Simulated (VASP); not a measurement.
# CuO in VASP: further runs, part 2 of 2

VASP 6.6.1. The steps go on from the part before.

### 3 Single point, PBE (11.53 Å³/atom)

This run uses another cell than the first one, of 11.53 Å³/atom.

File INCAR:

```
  PREC = Accurate
  ENCUT = 820
  EDIFF = 1E-6
  ISMEAR = 0
  SIGMA = 0.1
  LREAL = False
  LASPH = True
  NELM = 120
  ALGO = Normal
  ISIF = 2
  LWAVE = False
  LCHARG = False
  GGA = PE
  NBANDS = 33
  GGA_COMPAT = False
```

File KPOINTS:

```
Automatic mesh
0
Gamma
  14 14 8
```

File POSCAR:

```
CuO
1.0
    2.1080959547     -2.1116106653      0.1651706627
    2.1080959547      2.1116106653      0.1651706627
   -0.4044294349      0.0000000000      5.1502030196
Cu O
2 2
Direct
    0.0000000000      0.5000000000      0.0000000000
    0.5000000000      0.0000000000      0.5000000000
    0.5000490462      0.4999509538      0.2500000000
    0.4999509538      0.5000490462      0.7500000000
```

Potentials or basis: VASP PAW PBE potentials, release 64 (Cu_sv_GW, O).

The run is started by

```console
> cat potpaw_PBE.64/Cu_sv_GW/POTCAR potpaw_PBE.64/O/POTCAR > POTCAR
> mpirun -np 1 vasp_std > vasp.out
```

OUTCAR:

```text
PREC = Accurate
   ENCUT = 820
   EDIFF = 1E-6
   ISMEAR = 0
   LREAL = False
   LASPH = True
   NELM = 120
   ISIF = 2
   GGA = PE

 ion  position               nearest neighbor table
   1  0.000  0.500  0.000-   3 1.97   4 1.97   4 1.97   3 1.97
   2  0.500  0.000  0.500-   4 1.97   3 1.97   4 1.97   3 1.97
   3  0.500  0.500  0.250-   2 1.97   1 1.97   2 1.97   1 1.97
   4  0.500  0.500  0.750-   1 1.97   2 1.97   2 1.97   1 1.97

  LATTYP: Found a base centered monoclinic cell.
[... 1066 lines left out ...]
  FORCE on cell =-STRESS in cart. coord.  units (eV):
  Direction    XX          YY          ZZ          XY          YZ          ZX
  --------------------------------------------------------------------------------------
  -------------------------------------------------------------------------------------
  Total       -1.2754413     -1.2669278     -1.2757525      0.0000000      0.0000000      0.0005732
  in kB      -44.2943804    -43.9987174    -44.3051886      0.0000000      0.0000000      0.0199076
  external PRESSURE =     -44.1994288 kB  Pullay stress =       0.0000000 kB

 VOLUME and BASIS-vectors are now :
 -----------------------------------------------------------------------------
  energy-cutoff  :      820.00
  volume of cell :       46.13
      direct lattice vectors                 reciprocal lattice vectors
     2.108095955 -2.111610665  0.165170663     0.235730492 -0.236786074  0.018511183
     2.108095955  2.111610665  0.165170663     0.235730492  0.236786074  0.018511183
    -0.404429435  0.000000000  5.150203020    -0.015120088  0.000000000  0.192979769

 POSITION                                       TOTAL-FORCE (eV/Angst)
 -----------------------------------------------------------------------------------
      1.05405      1.05581      0.08259         0.000000      0.000000     -0.000000
      0.85183     -1.05581      2.65769         0.000000     -0.000000     -0.000000
      2.00699     -0.00021      1.45272         0.000000      0.000164     -0.000000
      1.80477      0.00021      4.02782        -0.000000     -0.000164      0.000000
 -----------------------------------------------------------------------------------
    total drift:                               -0.000000      0.000000      0.000000

  FREE ENERGIE OF THE ION-ELECTRON SYSTEM (eV)
  ---------------------------------------------------
  free  energy   TOTEN  =       -19.8955938484 eV

  energy  without entropy=      -19.8827676827  energy(sigma->0) =      -19.88918077
```

OSZICAR:

```text
N       E                     dE             d eps       ncg     rms          rms(c)
DAV:   1     0.106893882106E+04    0.10689E+04   -0.40291E+04 44000   0.570E+03
DAV:   2     0.900853745328E+02   -0.97885E+03   -0.94120E+03 47187   0.136E+03
DAV:   3    -0.202605362139E+02   -0.11035E+03   -0.10778E+03 54279   0.503E+02
DAV:   4    -0.259447782911E+02   -0.56842E+01   -0.56562E+01 46820   0.131E+02
DAV:   5    -0.261707624283E+02   -0.22598E+00   -0.22581E+00 49060   0.232E+01    0.178E+01
DAV:   6    -0.251168287755E+02    0.10539E+01   -0.50982E+01 49668   0.348E+02    0.176E+01
DAV:   7    -0.198304934013E+02    0.52863E+01   -0.17740E+01 46396   0.292E+02    0.377E+00
DAV:   8    -0.199138963184E+02   -0.83403E-01   -0.15610E+00 45748   0.129E+01    0.194E+00
DAV:   9    -0.198983689249E+02    0.15527E-01   -0.59700E-02 52956   0.115E+01    0.554E-01
DAV:  10    -0.198952858861E+02    0.30830E-02   -0.73159E-03 53036   0.390E+00    0.180E-01
DAV:  11    -0.198956537656E+02   -0.36788E-03   -0.18129E-03 51724   0.744E-01    0.787E-02
DAV:  12    -0.198955923526E+02    0.61413E-04   -0.30452E-04 48452   0.389E-01    0.164E-02
DAV:  13    -0.198955922189E+02    0.13372E-06   -0.32144E-05 48340   0.214E-01    0.849E-03
DAV:  14    -0.198955936024E+02   -0.13835E-05   -0.11766E-06 23292   0.825E-02    0.197E-03
DAV:  15    -0.198955938484E+02   -0.24599E-06   -0.36971E-07 21556   0.352E-02
   1 F= -.19895594E+02 E0= -.19889181E+02  d E =-.128262E-01
```

stdout:

```text
POSCAR found type information on POSCAR CuO
 POSCAR found :  2 types and       4 ions
 scaLAPACK will be used
 LDA part: xc-table for (Slater+PW92), standard interpolation
 POSCAR, INCAR and KPOINTS ok, starting setup
 FFT: planning ... GRIDC
 FFT: planning ... GRID_SOFT
 FFT: planning ... GRID
 WAVECAR not read
 entering main loop
```

It took 9 min on 1 thread of Intel Xeon 6975P-C (Granite Rapids), shared host; peak memory 1.1 GiB.

What came out:

| Property | Result |
| --- | --- |
| Free energy | -19.8956 eV |
| Pressure | -4.4 GPa |
| Band gap on the k mesh | zero (bands 25 and 26 overlap by 1.18 eV) |

Caveat: the cell stands under tension; semilocal functionals often make such compounds metallic where correlation or magnetic order opens a gap, which also shifts bond lengths. With open d or f shells a metallic result of PBE can be an artefact of self-interaction; +U or a hybrid may open a gap.

### 4 Single point, PBE (11.87 Å³/atom)

This run uses another cell than the first one, of 11.87 Å³/atom.

File INCAR:

```
SYSTEM = CuO
PREC = Accurate
ENCUT = 820
EDIFF = 1E-6
ISMEAR = 0
SIGMA = 0.1
LREAL = .False.
LASPH = .True.
NELM = 120
ALGO = Normal
ISIF = 2
LWAVE = .False.
LCHARG = .False.
GGA = PE
NBANDS = 33
GGA_COMPAT = .False.
```

File KPOINTS:

```
Automatic mesh
0
Gamma
  14 14 8
  0 0 0
```

File POSCAR:

```
CuO
1.0
    2.1344511890     -2.1395973676      0.1673213515
    2.1344511890      2.1395973676      0.1673213515
   -0.4054918593      0.0000000000      5.1662910505
Cu O
2 2
Direct
    0.0000000000      0.5000000000      0.0000000000
    0.5000000000      0.0000000000      0.5000000000
    0.5000253449      0.4999746551      0.2500000000
    0.4999746551      0.5000253449      0.7500000000
```

The run is started by

```console
> cat potpaw_PBE.64/Cu_sv_GW/POTCAR potpaw_PBE.64/O/POTCAR > POTCAR
> mpirun -np 1 vasp_std > vasp.out
```

It took 12 min on 1 thread of AMD EPYC 9R45 (Zen 5), shared host; peak memory 1.1 GiB.

It converged, with:

- Free energy: -19.8510 eV
- Pressure: -7.7 GPa
- Band gap on the k mesh: zero (bands 25 and 26 overlap by 1.19 eV)

Levels at points of the mesh, in eV from the Fermi level:
| k point | band 23 | band 24 | band 25 | band 26 | band 27 | band 28 |
| --- | --- | --- | --- | --- | --- | --- |
| (0.00, 0.00, 0.00) | -2.12 | -1.72 | 0.64 | 0.64 | 1.19 | 5.92 |
| (0.50, 0.00, 0.00) | -1.48 | -1.41 | 0.19 | 0.46 | 3.88 | 5.53 |
| (0.50, 0.50, 0.00) | -1.56 | -1.16 | -1.16 | 1.02 | 2.22 | 7.16 |
| (0.00, 0.00, 0.50) | -1.48 | -1.48 | 0.12 | 0.12 | 3.24 | 3.24 |
| (0.50, 0.00, 0.50) | -1.90 | -1.72 | -0.24 | 0.64 | 4.33 | 5.59 |
| (0.50, 0.50, 0.50) | -1.36 | -1.36 | -0.55 | -0.55 | 4.02 | 4.02 |

Caveat: the cell stands under tension; semilocal functionals often make such compounds metallic where correlation or magnetic order opens a gap, which also shifts bond lengths. With open d or f shells a metallic result of PBE can be an artefact of self-interaction; +U or a hybrid may open a gap.

### 5 Overview

```csv
potentials or basis,cell,k mesh,cutoff (eV),gap on the mesh (eV),pressure (GPa)
"VASP PAW PBE potentials, release 64 (Cu, O)","a = 2.949, b = 2.949, c = 5.151 Å, angles 90.0, 90.0, 89.9°, 4 atoms",16 × 16 × 8,520,none,0.7
"VASP PAW PBE potentials, release 64 (Cu_sv_GW, O)","a = 2.988, b = 2.988, c = 5.166 Å, angles 90.0, 90.0, 89.9°, 4 atoms",14 × 14 × 8,820,none,-4.4
"VASP PAW PBE potentials, release 64 (Cu_sv_GW, O)","a = 3.027, b = 3.027, c = 5.182 Å, 4 atoms",14 × 14 × 8,820,none,-7.7
```

Alike in all rows: task single point; level PBE; no spin polarisation; smearing gaussian 0.1 eV.

Caveats: semilocal functionals often make such compounds metallic where correlation or magnetic order opens a gap, which also shifts bond lengths; the cell stands under tension (at least some runs).

Total energies depend on the potentials used, so only differences within one code and one set of settings carry meaning.
